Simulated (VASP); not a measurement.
# Rh: relaxation of cell and atoms with PBE

The system is Rh.

```
Rh
1.0
     0.00000    1.89785    1.89785
     1.89785    0.00000    1.89785
     1.89785    1.89785    0.00000
Rh
1
Direct
  0.00000 0.00000 0.00000
```

```yaml
Program: VASP 6.6.1
Task: relaxation of cell and atoms
Functional: PBE
Potentials_or_basis: VASP PAW PBE potentials, release 64 (Rh_pv)
Cutoff: 500 eV
k_mesh: 14 × 14 × 14
Occupations: fermi-dirac, width 0.1 eV
Spin: no spin polarisation
Target_pressure: 20 GPa
Dipole_correction: no
Further_INCAR_settings: ALGO = Normal; EDIFF = 1e-07; IBRION = 2; EDIFFG = -0.01; NSW = 80; ISIF = 3
```

- Relaxed volume: 13.17 Å³/atom
- Relaxed cell: a = 2.651 Å, b = 2.651 Å, c = 2.651 Å, α = 60.00°, β = 60.00°, γ = 60.00°
- Space group after relaxing (to 0.1 Å): Fm-3m (No. 225)
- Energy change on relaxing (the run minimises the enthalpy): +42.6 meV/atom
- Ionic steps: 4
- Pressure after relaxing: 19.9 GPa
- Band gap on the k mesh: zero (an odd number of electrons rules out a gap without spin polarisation)

The path:
| step | energy change (eV) | largest force (eV/Å) | pressure (GPa) | volume (Å³) |
| --- | --- | --- | --- | --- |
| 1 | 0.0000 | 0.0000 | 7.94 | 13.67 |
| 2 | 0.4363 | 0.0000 | 73.44 | 11.74 |
| 3 | 0.0403 | 0.0000 | 19.40 | 13.19 |
| 4 | 0.0426 | 0.0000 | 19.91 | 13.17 |

Final structure:
```
CELL_PARAMETERS angstrom
0.00000 1.87452 1.87452
1.87452 0.00000 1.87452
1.87452 1.87452 0.00000
ATOMIC_POSITIONS crystal
Rh 0.00000 0.00000 0.00000
```

Levels at points of the mesh, in eV from the Fermi level:
```tsv
k point	band 4	band 5	band 6	band 7	band 8	band 9	band 10	band 11
(0.00, 0.00, 0.00)	-8.27	-3.28	-3.28	-3.28	-1.04	-1.04	15.96	20.43
(0.50, 0.00, 0.00)	-6.47	-3.36	-3.36	0.63	0.63	0.69	9.11	15.48
(0.50, 0.50, 0.00)	-6.72	-6.33	0.60	1.08	1.08	3.33	12.84	13.59
```

It took 36 s on 1 thread of AMD EPYC 7R43 64-Core Processor (Zen 3), with other jobs on the host, peak memory 0.11 GiB.

Caveat: the cell is relaxed towards a set pressure, so the run minimises the enthalpy, not the energy.
